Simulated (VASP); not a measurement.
Input of a VASP 6.6.1 run:

INCAR

```
ALGO = Normal
DIPOL = 0.5 0.5 0.499
EDIFF = 1E-7
EDIFFG = -0.006
ENCUT = 450
GGA = CA
GGA_COMPAT = False
IBRION = 2
IDIPOL = 3
ISIF = 2
ISMEAR = 0
LASPH = True
LCHARG = False
LDIPOL = True
LREAL = False
LWAVE = False
NELM = 120
NELMDL = -8
NELMIN = 4
NSW = 90
PREC = Accurate
SIGMA = 0.04
```

File KPOINTS:

```
k-points
0
Gamma
  12 12 1
```

Contents of POSCAR:

```
MoWSeS3
1.0
    3.1535652348      0.0000000000      0.0000000000
   -1.5767826174      2.7310675760      0.0000000000
    0.0000000000      0.0000000000     24.3400000000
S W Mo Se
3 1 1 1
Selective dynamics
Direct
    0.6666670000      0.3333330000      0.3081347576  F F T
    0.6666670000      0.3333330000      0.4371405094  T T T
    0.3333330000      0.6666670000      0.5603944125  F F T
    0.3333330000      0.6666670000      0.3726376335  T T T
    0.6666670000      0.3333330000      0.6232539030  T T T
    0.3333330000      0.6666670000      0.6918652424  T T T
```

Potentials or basis: VASP PAW LDA potentials, release 64 (S, W_sv, Mo_sv, Se).

The run is started by

```sh
$ cat potpaw_LDA.64/S/POTCAR potpaw_LDA.64/W_sv/POTCAR potpaw_LDA.64/Mo_sv/POTCAR potpaw_LDA.64/Se/POTCAR > POTCAR
$ mpirun -np 1 vasp_std > vasp.out
```

Predict the band gap on the k mesh.

0.97 eV (least direct gap 1.69 eV).

What does it give for the energy gained by relaxing?

2.8 meV/atom.

Final structure:
```cif
data_structure
_symmetry_space_group_name_H-M 'P 1'
_symmetry_Int_Tables_number 1
_cell_length_a 3.1536
_cell_length_b 3.1536
_cell_length_c 24.3400
_cell_angle_alpha 90.000
_cell_angle_beta 90.000
_cell_angle_gamma 120.000
_cell_volume 209.63
loop_
_atom_site_label
_atom_site_type_symbol
_atom_site_fract_x
_atom_site_fract_y
_atom_site_fract_z
_atom_site_occupancy
S1 S 0.66667 0.33333 0.31023 1
S2 S 0.66667 0.33333 0.43787 1
S3 S 0.33333 0.66667 0.55848 1
W1 W 0.33333 0.66667 0.37399 1
Mo1 Mo 0.66667 0.33333 0.62140 1
Se1 Se 0.33333 0.66667 0.69146 1
```

Caveat: spin-orbit coupling is left out, which moves the levels of the heavy elements.

Cost: the LDA relaxation behind this (6 atoms in its input) took 40 min (wall time) on one MPI rank of Intel Xeon 8259CL. The host was shared with other jobs, which can slow a run.
